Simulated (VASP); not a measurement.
# GaSb in VASP: further runs

Runs on GaSb. Level: PBE+D3(BJ). Tasks: single point.

Program: VASP 6.6.1. These are calculated values, not measurements. Logs are shortened: lines on timing, memory, paths and dates and some standing lists are left out, and cuts for length are marked.

**1. The cell of the first run**

The cell holds a slab with vacuum, 4 atoms: a = 4.349 Å, b = 4.349 Å, c = 18.910 Å, α = 90.00°, β = 90.00°, γ = 120.00°.

**2. Single point, PBE+D3(BJ) (layers slid over each other, then relaxed in part)**

Input file INCAR:

```
SYSTEM = GaSb
PREC = Accurate ; ENCUT = 400
EDIFF = 1E-6 ; ISMEAR = 0
SIGMA = 0.05 ; LREAL = .False.
LASPH = .True. ; NELM = 120
ALGO = Normal ; ISIF = 2
LWAVE = .False. ; LCHARG = .False.
LDIPOL = .True. ; IDIPOL = 3
DIPOL = 0.5 0.5 0.350 ; GGA = PE
IVDW = 12 ; NBANDS = 26
GGA_COMPAT = .False. ; NELMDL = -8
```

Input file KPOINTS:

```
Automatic mesh
0
Gamma
  6 6 1
  0 0 0
```

Input file POSCAR:

```
GaSb
1.0
    4.3491655765      0.0000000000      0.0000000000
   -2.1745827882      3.7664878745      0.0000000000
    0.0000000000      0.0000000000     18.9102903910
Ga Sb
2 2
Direct
    0.3333333333      0.6666666667      0.2849691071
    0.0000000000      1.3333333333      0.4611278549
    0.6666666667      0.3333333333      0.2379656741
    0.3333333333      1.0000000000      0.4140028005
```

Potentials or basis: VASP PAW PBE potentials, release 64 (Ga_d, Sb).

Run with:

```console
$ cat potpaw_PBE.64/Ga_d/POTCAR potpaw_PBE.64/Sb/POTCAR > POTCAR
$ mpirun -np 1 vasp_std > vasp.out
```

OUTCAR:

```text
SYSTEM = GaSb
   PREC = Accurate
   ENCUT = 400
   EDIFF = 1E-6
   ISMEAR = 0
   LREAL = .False.
   LASPH = .True.
   NELM = 120
   ISIF = 2
   GGA = PE
   IVDW = 12
   NELMDL = -8
 IVDW          = 12

 ion  position               nearest neighbor table
   1  0.333  0.667  0.285-   3 2.66   3 2.66   3 2.66   4 2.84
   2  0.000  0.333  0.461-   4 2.66   4 2.66   4 2.66
   3  0.667  0.333  0.238-   1 2.66   1 2.66   1 2.66   4 3.63
   4  0.333  0.000  0.414-   2 2.66   2 2.66   2 2.66   1 2.84   3 3.63

  LATTYP: Found a hexagonal cell.
 ALAT       =     4.3491655765
 C/A-ratio  =     4.3480272384

  Lattice vectors:

 A1 = (   4.3491655765,   0.0000000000,   0.0000000000)
 A2 = (  -2.1745827882,   3.7664878745,   0.0000000000)
 A3 = (   0.0000000000,   0.0000000000,  18.9102903910)

Analysis of symmetry for initial positions (statically):
=====================================================================
 Subroutine PRICEL returns:
 Original cell was already a primitive cell.

 Routine SETGRP: Setting up the symmetry group for a
 hexagonal supercell.

 Subroutine GETGRP returns: Found  1 space group operations
 (whereof  1 operations were pure point group operations)
 out of a pool of 24 trial point group operations.

The static configuration has the point symmetry C_1 .

Analysis of symmetry for dynamics (positions and initial velocities):
=====================================================================
 Subroutine PRICEL returns:
 Original cell was already a primitive cell.

 Routine SETGRP: Setting up the symmetry group for a
 hexagonal supercell.

 Subroutine GETGRP returns: Found  1 space group operations
 (whereof  1 operations were pure point group operations)
 out of a pool of 24 trial point group operations.

The dynamic configuration has the point symmetry C_1 .

 Subroutine INISYM returns: Found  1 space group operations
 (whereof  1 operations are pure point group operations),
 and found     1 'primitive' translations

----------------------------------------------------------------------------------------

                                     Primitive cell

  volume of cell :     309.7710

  direct lattice vectors                    reciprocal lattice vectors
     4.349165576  0.000000000  0.000000000     0.229929163  0.132749664  0.000000000
    -2.174582788  3.766487875  0.000000000     0.000000000  0.265499328  0.000000000
     0.000000000  0.000000000 18.910290391     0.000000000  0.000000000  0.052881261

  length of vectors
     4.349165576  4.349165576 18.910290391     0.265499328  0.265499328  0.052881261

[... 85 lines left out ...]
   ISIF   =      2    stress and relaxation
   ISYM   =      2    0-nonsym 1-usesym 2-fastsym
   POTIM  = 0.5000    time-step for ionic-motion
   TEBEG  =    0.0;   TEEND  =   0.0 temperature during run
   PSTRESS=    0.0 pullay stress
   NELECT =      36.0000    total number of electrons
   NUPDOWN=      -1.0000    fix difference up-down
   EMIN   =  10.00;   EMAX   =-10.00  energy-range for DOS
   EFERMI =   0.00;   METHOD = LEGACY
   ISMEAR =     0;   SIGMA  =   0.05  broadening in eV -4-tet -1-fermi 0-gaus
   EFERMI_NEDOS =   21; number of points for ismear=-14 and -15
   IALGO  =     38    algorithm
   IMIX   =      4    mixing-type and parameters
     AMIX     =   0.40;   BMIX     =  1.00
     AMIX_MAG =   1.60;   BMIX_MAG =  1.00
  volume/ion in A,a.u.               =      77.44       522.61
  Fermi-wavevector in a.u.,A,eV,Ry     =   0.798906  1.509713  8.683919  0.638250
  Thomas-Fermi vector in A             =   1.905907
   LORBIT       =      0    0 simple, 1 ext, 2 COOP (PROOUT), +10 PAW based schemes
   GGA     = PE    functional components
   LHFCALC =     F    Hartree Fock is set to
   AEXX    =    0.0000 exact exchange contribution
   IVDW    =    12    specifies the selected vdW correction
   LEPSILON=     F    determine dielectric tensor
   LRPA    =     F    only Hartree local field effects (RPA)
 non-spin polarized calculation
 Gauss-broadening in eV      SIGMA  =   0.05
  energy-cutoff  :      400.00
  volume of cell :      309.77
 maximum number of plane-waves:      5661
   NGX = 15   NGY = 15   NGZ = 61

 number of electron      35.9999983 magnetization

 dipolmoment           0.000000      0.000000     -0.065294 electrons x Angstroem

 Free energy of the ion-electron system (eV)
  ---------------------------------------------------
  ext. energy  EPLUGINS =         0.00000000
  ---------------------------------------------------
  free energy    TOTEN  =       -13.29817179 eV

  energy without entropy =      -13.29817163  energy(sigma->0) =      -13.29817171

 E-fermi :  -0.9949     XC(G=0):  -4.0756

 val. band max:       -1.1471956554   @ k =   0.0000   0.0000   0.0000
 cond. band min:      -0.8428068814   @ k =   0.0000   0.5000   0.0000
 fundamental gap:      0.3043887740
 Fermi energy:        -0.9948522840

 k-point     1 :       0.0000    0.0000    0.0000
  band No.  band energies     occupation
      1     -16.0575      2.00000
      2     -16.0327      2.00000
      3     -16.0148      2.00000
      4     -15.9779      2.00000
      5     -15.9577      2.00000
      6     -15.8134      2.00000
[... 569 lines left out ...]
     25       4.8031      0.00000
     26       4.9091      0.00000

------------------------ aborting loop because EDIFF is reached ----------------------------------------

 vacuum level on the upper side and lower side of the slab       (xc-potential included)        -0.545         0.127

 Edisp (eV)   -0.92253

 E8    (eV) :    -0.4524

  FORCE on cell =-STRESS in cart. coord.  units (eV):
  Direction    XX          YY          ZZ          XY          YZ          ZX
  --------------------------------------------------------------------------------------
  -------------------------------------------------------------------------------------
  Total      -0.50620    -0.24305    -0.08463     0.44325    -0.40182     0.62903
  in kB      -2.61812    -1.25710    -0.43771     2.29256    -2.07826     3.25341
  external pressure =       -1.44 kB  Pullay stress =        0.00 kB

 VOLUME and BASIS-vectors are now :
 -----------------------------------------------------------------------------
  energy-cutoff  :      400.00
  volume of cell :      309.77
      direct lattice vectors                 reciprocal lattice vectors
     4.349165576  0.000000000  0.000000000     0.229929163  0.132749664  0.000000000
    -2.174582788  3.766487875  0.000000000     0.000000000  0.265499328  0.000000000
     0.000000000  0.000000000 18.910290391     0.000000000  0.000000000  0.052881261

 POSITION                                       TOTAL-FORCE (eV/Angst)
 -----------------------------------------------------------------------------------
     -0.00000      2.51099      5.38885        -0.044592     -0.194597      0.010902
     -0.72486      1.25550      8.72006        -0.029462      0.195326      0.018010
      2.17458      1.25550      4.50000        -0.163786      0.314386     -0.017027
      1.44972      0.00000      7.82891         0.237840     -0.315115     -0.011885
 -----------------------------------------------------------------------------------
    total drift:                               -0.000697      0.001683     -0.001267

  FREE ENERGIE OF THE ION-ELECTRON SYSTEM (eV)
  ---------------------------------------------------
  free  energy   TOTEN  =       -14.2206972606 eV

  energy  without entropy=      -14.2206971050  energy(sigma->0) =      -14.22069718

 vacuum level on the upper side and lower side of the slab         3.003         3.647
```

stdout:

```text
POSCAR found type information on POSCAR GaSb
 POSCAR found :  2 types and       4 ions
 scaLAPACK will be used
 LDA part: xc-table for (Slater+PW92), standard interpolation
 POSCAR, INCAR and KPOINTS ok, starting setup
 FFT: planning ... GRIDC
 FFT: planning ... GRID_SOFT
 FFT: planning ... GRID
 WAVECAR not read
 entering main loop
```

It took 2.5 min on 1 thread of Intel Xeon 8481C, shared host; peak memory 0.35 GiB.

What came out:

| Item | Value |
| --- | --- |
| Free energy | -14.2207 eV |
| Largest force | 0.395 eV/Å |
| Band gap on the k mesh | 0.30 eV (least direct gap 0.59 eV) |
| Dispersion energy per atom | -0.231 eV |

Forces in eV/Å, atoms in the order of the input:
```
Ga  -0.045 -0.195  0.011
Ga  -0.029  0.195  0.018
Sb  -0.164  0.314 -0.017
Sb   0.238 -0.315 -0.012
```

Caveat: the cell differs from its parent crystal (layers slid over each other, then relaxed in part); semilocal functionals underestimate gaps, and a narrow one can read as zero; spin-orbit coupling is left out, which moves the levels of the heavy elements.

**3. Single point, PBE+D3(BJ) (layers slid over each other, then relaxed in part)**

Input file INCAR:

```
SYSTEM = GaSb
ALGO = Normal ; DIPOL = 0.5 0.5 0.353
EDIFF = 1E-6 ; ENCUT = 400
GGA = PE ; GGA_COMPAT = .False.
IDIPOL = 3 ; ISIF = 2
ISMEAR = 0 ; IVDW = 12
LASPH = .True. ; LCHARG = .False.
LDIPOL = .True. ; LREAL = .False.
LWAVE = .False. ; NBANDS = 26
NELM = 120 ; NELMDL = -8
PREC = Accurate ; SIGMA = 0.05
```

Input file KPOINTS:

```
k-points
0
Gamma
  6 6 1
  0 0 0
```

Input file POSCAR:

```
GaSb
1.0
    4.3491655765      0.0000000000      0.0000000000
   -2.1745827882      3.7664878745      0.0000000000
    0.0000000000      0.0000000000     18.9102903910
Ga Sb
2 2
Direct
    0.3333333333      0.6666666667      0.2813605254
    0.0000000000      1.1666666667      0.4674506495
    0.6666666667      0.3333333333      0.2379656741
    0.3333333333      0.8333333333      0.4259384950
```

Potentials or basis: VASP PAW PBE potentials, release 64 (Ga_d, Sb).

Run with:

```console
$ cat potpaw_PBE.64/Ga_d/POTCAR potpaw_PBE.64/Sb/POTCAR > POTCAR
$ mpirun -np 1 vasp_std > vasp.out
```

It took 4.5 min on 1 thread of Intel Xeon 8481C, shared host; peak memory 0.36 GiB.

It converged, with:

```yaml
Free_energy: -14.3311 eV
Largest_force: 0.222 eV/Å
Band_gap_on_the_k_mesh: 0.30 eV (least direct gap 0.34 eV)
Dispersion_energy_per_atom: -0.224 eV
```

Forces on the atoms (eV/Å):
```
Ga   0.014 -0.099  0.013
Ga  -0.056  0.116  0.017
Sb  -0.090  0.162 -0.018
Sb   0.132 -0.178 -0.012
```

Levels at points of the mesh, in eV from the valence-band top:
```tsv
k point	band 16	band 17	band 18	band 19	band 20	band 21
(0.00, 0.00, 0.00)	-0.89	-0.07	0.00	0.34	0.89	1.89
(0.50, 0.00, 0.00)	-2.18	-1.31	-1.04	0.70	1.39	1.60
(0.00, 0.50, 0.00)	-2.07	-1.32	-1.26	0.44	1.31	1.86
(0.50, 0.50, 0.00)	-2.27	-1.29	-0.75	0.74	1.41	1.55
```

Caveat: the cell differs from its parent crystal (layers slid over each other, then relaxed in part); semilocal functionals underestimate gaps, and a narrow one can read as zero; spin-orbit coupling is left out, which moves the levels of the heavy elements.

**4. Single point, PBE+D3(BJ) (layers slid over each other, then relaxed in part)**

Input file INCAR:

```
SYSTEM = GaSb
PREC = Accurate ; ENCUT = 400
EDIFF = 1E-6 ; ISMEAR = 0
SIGMA = 0.05 ; LREAL = .False.
LASPH = .True. ; NELM = 120
ALGO = Normal ; ISIF = 2
LWAVE = .False. ; LCHARG = .False.
LDIPOL = .True. ; IDIPOL = 3
DIPOL = 0.5 0.5 0.353 ; GGA = PE
IVDW = 12 ; NBANDS = 26
GGA_COMPAT = .False. ; NELMDL = -8
```

Input file KPOINTS:

```
regular mesh
0
Gamma
  6 6 1
  0 0 0
```

Input file POSCAR:

```
GaSb
1.0
    4.3491655765      0.0000000000      0.0000000000
   -2.1745827882      3.7664878745      0.0000000000
    0.0000000000      0.0000000000     18.9102903910
Ga Sb
2 2
Direct
    0.3333333333      0.6666666667      0.2811664175
    0.5000000000      1.3333333333      0.4665361811
    0.6666666667      0.3333333333      0.2379656741
    0.8333333333      1.0000000000      0.4249441975
```

Run with:

```console
$ cat potpaw_PBE.64/Ga_d/POTCAR potpaw_PBE.64/Sb/POTCAR > POTCAR
$ mpirun -np 1 vasp_std > vasp.out
```

It took 3 min on 1 thread of Intel Xeon (Emerald Rapids), shared host; peak memory 0.35 GiB.

The run converged. Its results:

* Free energy: -14.0612 eV
* Largest force: 0.183 eV/Å
* Band gap on the k mesh: zero (bands 18 and 19 overlap by 0.06 eV)
* Dispersion energy per atom: -0.225 eV

Forces on the atoms (eV/Å):
```
Ga   0.116  0.002  0.015
Ga  -0.032  0.069  0.015
Sb  -0.019  0.100 -0.013
Sb  -0.064 -0.170 -0.017
```

Levels at points of the mesh, in eV from the Fermi level:
```
           k point  band 16  band 17  band 18  band 19  band 20  band 21
(0.00, 0.00, 0.00)    -0.61    -0.13    -0.09     0.52     0.89     2.26
(0.50, 0.00, 0.00)    -2.02    -1.34    -0.12    -0.07     1.14     1.94
(0.00, 0.50, 0.00)    -1.89    -1.40    -0.79     0.24     1.26     1.85
(0.50, 0.50, 0.00)    -1.54    -1.30    -1.28     0.47     1.04     1.96
```

Caveat: the cell differs from its parent crystal (layers slid over each other, then relaxed in part); spin-orbit coupling is left out, which moves the levels of the heavy elements.

**5. Overview**

| cell | gap on the mesh (eV) | largest force (eV/Å) |
| --- | --- | --- |
| as given, atomic positions A | 0.30 | 0.39 |
| as given, atomic positions B | 0.30 | 0.22 |
| as given, atomic positions C | none | 0.18 |

Alike in all rows: task single point; level PBE+D3(BJ); potentials or basis VASP PAW PBE potentials, release 64 (Ga_d, Sb); no spin polarisation; k mesh 6 × 6 × 1; cutoff (eV) 400; smearing gaussian 0.05 eV.

Caveats: spin-orbit coupling is left out, which moves the levels of the heavy elements; semilocal functionals underestimate gaps, and a narrow one can read as zero (at least some runs).

Absolute energies hang on the potentials; compare differences alone.

The gap in the log of VASP goes by the Fermi energy; the results here count the filled bands.